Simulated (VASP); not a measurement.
CsBr:

```
Cs Br
1.0
     4.31960    0.00000    0.00000
     0.00000    4.31960    0.00000
     0.00000    0.00000    4.31960
Cs Br
1 1
Direct
  0.00000 0.00000 0.00000
  0.50000 0.50000 0.50000
```

Base run:

* Program: VASP 6.6.1
* Functional: PBE
* Potentials or basis: VASP PAW PBE potentials, release 64 (Cs_sv, Br)
* Cutoff: 500 eV
* k mesh: 4 × 4 × 4
* Occupations: gaussian, width 0.01 eV
* Spin: no spin polarisation

Its results: band gap on the k mesh 4.42 eV (least direct gap 4.43 eV); pressure 0.7 GPa.

Q: The run is repeated on the same cell with these changes: k mesh from 4 × 4 × 4 to 2 × 2 × 2. What comes out?

A: Band gap on the k mesh 4.37 eV (least direct gap 4.38 eV); pressure 1.5 GPa.

Caveats: some runs use coarse meshes; spin-orbit coupling is left out, which moves the levels of the heavy elements.

A k mesh can miss the band edges.

Run times: of two timed runs behind this (PBE single point; inputs of 2 atoms), the shorter took 11 s of wall time and the longer 16 s, on one MPI rank of AMD EPYC 7R13. Launch command: `mpirun -np 1 vasp_std > vasp.out`. The hosts were shared with other jobs.
